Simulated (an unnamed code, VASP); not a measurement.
**Two plane-wave programs on CdTe**

File INCAR:

```
PREC     = Accurate       # precision mode
ENCUT    = 520            # plane-wave cutoff, eV
EDIFF    = 1E-6           # SCF threshold, eV
ISMEAR   = 0              # smearing method
SIGMA    = 0.05           # smearing width, eV
LREAL    = F              # projectors in reciprocal space
LASPH    = T              # aspherical terms in the spheres
NELM     = 150            # most SCF steps
ALGO     = Normal         # electronic algorithm
ISIF     = 2              # what is computed and relaxed
LWAVE    = F              # write WAVECAR
LCHARG   = F              # write CHGCAR
MAGMOM   = 0 0 0 0 0 0    # initial moments
LORBIT   = 11             # projections on sites
LSORBIT  = T              # spin-orbit coupling
GGA_COMPAT= F            
LORBMOM  = T            
GGA      = RE             # functional
NBANDS   = 30             # bands
```

Contents of KPOINTS:

```
regular mesh
0
Gamma
  10 10 10
```

POSCAR

```
CdTe
1.0
    0.0000000000      3.3094743502      3.3094743502
    3.3094743502      0.0000000000      3.3094743502
    3.3094743502      3.3094743502      0.0000000000
Cd Te
1 1
Direct
    0.0000000000      0.0000000000      0.0000000000
    0.2500000000      0.2500000000      0.2500000000
```

Input for the unnamed code:

```yaml
crystal:
  lattice:
    - [0.0, 3.3094743502, 3.3094743502]
    - [3.3094743502, 0.0, 3.3094743502]
    - [3.3094743502, 3.3094743502, 0.0]
  atoms:
    - { symbol: Cd, position: [0.0, 0.0, 0.0] }
    - { symbol: Te, position: [0.25, 0.25, 0.25] }
basis:
  ecutwfc: 420
  ecutrho_ratio: 4
kpoints:
  mp_grid: { grid: [10, 10, 10] }
hamiltonian:
  xc: revpbe
scf:
  occupations: { method: gaussian, width: 0.05 }
output:
  forces: true
  stress: true
magnetization:
  noncollinear: true
  spin_orbit: true
```

Alike in both runs: task single point; functional revPBE; k mesh 10 × 10 × 10; occupations gaussian, width 0.05 eV; non-collinear spin, spin-orbit coupling.

|  | VASP | unnamed code |
| --- | --- | --- |
| version | VASP 6.6.1 | unnamed code |
| potentials or method | VASP PAW PBE potentials, release 64 (Cd, Te) | plane waves, PAW |
| plane-wave cutoff (eV) | 520 | 420 |
| valence electrons in the cell | 18 | 36 |

|  | VASP | unnamed code | unnamed code less VASP |
| --- | --- | --- | --- |
| pressure (GPa) | 1.2 | 1.1 | -0.12 |

VASP's potentials were made for PBE, not for revPBE. VASP's potentials hold 18 valence electrons a cell and the unnamed code's 36, so a difference there can come from the potentials and not from the codes.

Time and hardware:

|  | unnamed code | VASP |
| --- | --- | --- |
| wall time | 9 s | not given |
| run on | 4 threads | 1 core |
| processor | Arm Neoverse V1 | Intel Xeon Platinum 8259CL (Skylake/Cascade Lake) |
| launch command | `dft run input.yaml --threads 4 --pin off --max-ram 7168MiB --backend cpu --events-out ev --progress --plain --runs-dir out` | `mpirun -np 1 vasp_ncl > vasp.out` |

Each run was timed once on a shared host, so it is rough. A time includes anything else that the run computed. The unnamed code was a development build.
